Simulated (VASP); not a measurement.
Write the native input for VASP 6.6.1 that does the following.

| Quantity | Value |
| --- | --- |
| Task | G0W0 quasiparticle levels |
| Functional | PBE |
| Potentials or basis | VASP PAW PBE potentials, release 64 (K_sv_GW, Cl_GW) |
| Cutoff | 500 eV |
| k mesh | 4 × 4 × 4 |
| Occupations | gaussian, width 0.01 eV |
| Spin | no spin polarisation |
| Dipole correction | no |
| GW scheme | G0W0 |
| GW iterations | 1 |
| Cutoff of the response function | 150 |
| Frequency points | 48 |
| Empty bands | 259 |
| Further INCAR settings | ALGO = EVGW0; EDIFF = 1e-08; NBANDS = 267 |

Crystal: KCl.

```
K Cl
1.0
     0.00000    3.14485    3.14485
     3.14485    0.00000    3.14485
     3.14485    3.14485    0.00000
K Cl
1 1
Direct
  0.00000 0.00000 0.00000
  0.50000 0.50000 0.50000
```

These files were run (other wordings do the same):

POSCAR

```
KCl
1.0
    0.0000000000      3.1448483221      3.1448483221
    3.1448483221      0.0000000000      3.1448483221
    3.1448483221      3.1448483221      0.0000000000
K Cl
1 1
Direct
    0.0000000000      0.0000000000      0.0000000000
    0.5000000000      0.5000000000      0.5000000000
```

INCAR.step1

```
SYSTEM = KCl
ALGO = Normal
EDIFF = 1E-8
ENCUT = 500
GGA = PE
ISMEAR = 0
LASPH = .TRUE.
LCHARG = .FALSE.
LREAL = .FALSE.
LWAVE = .TRUE.
NELM = 80
PREC = Accurate
SIGMA = 0.01
```

INCAR.step2

```
SYSTEM = KCl
ALGO = Exact
EDIFF = 1E-8
ENCUT = 500
GGA = PE
ISMEAR = 0
ISTART = 1
LASPH = .TRUE.
LCHARG = .FALSE.
LOPTICS = .TRUE.
LREAL = .FALSE.
LWAVE = .TRUE.
NBANDS = 267
NELM = 1
PREC = Accurate
SIGMA = 0.01
```

INCAR.step3

```
SYSTEM = KCl
ALGO = EVGW0
EDIFF = 1E-8
ENCUT = 500
ENCUTGW = 150.0
GGA = PE
ISMEAR = 0
ISTART = 1
LASPH = .TRUE.
LCHARG = .FALSE.
LREAL = .FALSE.
LWAVE = .FALSE.
NBANDS = 267
NBANDSGW = 16
NELMGW = 1
NOMEGA = 48
PREC = Accurate
PRECFOCK = Fast
SIGMA = 0.01
```

KPOINTS

```
k-points
0
G
  4 4 4
  0 0 0
```

Potentials or basis: VASP PAW PBE potentials, release 64 (K_sv_GW, Cl_GW).

Run with:

```console
$ cat potpaw_PBE.64/K_sv_GW/POTCAR potpaw_PBE.64/Cl_GW/POTCAR > POTCAR
$ cp INCAR.step1 INCAR
$ mpirun -np 1 vasp_std > vasp.out
$ cp INCAR.step2 INCAR
$ mpirun -np 1 vasp_std > vasp.out
$ cp INCAR.step3 INCAR
$ mpirun -np 1 vasp_std > vasp.out
```

It gave:

```yaml
Quasiparticle_gap: 8.00 eV
Least_direct_quasiparticle_gap: 8.00 eV
Band_gap_of_the_starting_levels_on_the_mesh: 5.19 eV
Least_direct_gap_of_the_starting_levels_on_the_mesh: 5.19 eV
```

Caveat: the k points lie up to 0.43 Å⁻¹ apart; bands, screening cutoff and mesh are small and nothing is extrapolated, so the quasiparticle values aren't converged.

Run time: 4.1 min on 1 thread of Intel(R) Xeon(R) 6975P-C (Granite Rapids) (shared host), peak memory 0.73 GiB.
